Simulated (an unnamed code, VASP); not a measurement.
Two plane-wave programs on MnSb

```
Sb Mn
1.0
     4.14000    0.00000    0.00000
    -2.07000    3.58535    0.00000
     0.00000    0.00000    5.79000
Sb Mn
2 2
Cartesian
  0.0000 2.3902 1.4475
  2.0700 1.1951 4.3425
  0.0000 0.0000 0.0000
  0.0000 0.0000 2.8950
```

Alike in both runs: task single point; functional PBE; k mesh 8 × 8 × 5; occupations fermi-dirac, width 0.05 eV; collinear spin.

|  | VASP | unnamed code |
| --- | --- | --- |
| version | VASP 6.6.1 | unnamed code |
| potentials or method | VASP PAW PBE potentials, release 64 (Sb, Mn_pv) | PAW, plane waves, scalar-relativistic |
| plane-wave cutoff (eV) | 520 | 420 |
| valence electrons in the cell | 36 | 60 |

The unnamed code gave:

```
pressure (GPa)                                                : -3.5
traceless stress, the component that is largest in VASP (GPa) : -0.26
net moment per atom (μB)                                      : 0.00
size of the moment on the site where the two differ most (μB) : 3.36
```

Problem. Which values does VASP return?

Solution. Pressure (GPa): -3.5; traceless stress, the component that is largest in VASP (GPa): -0.24; net moment per atom (μB): 0.00; size of the moment on the site where the two differ most (μB): 3.33.

Site moments also hang on the region over which each program counts them. The functional is the same, so the differences come from potentials, cutoffs and numerics. VASP's potentials hold 36 valence electrons a cell and the unnamed code's 60, so a difference there can come from the potentials and not from the codes. The unnamed code's warnings: seeded moment not kept.

Neither program's run includes spin-orbit coupling.
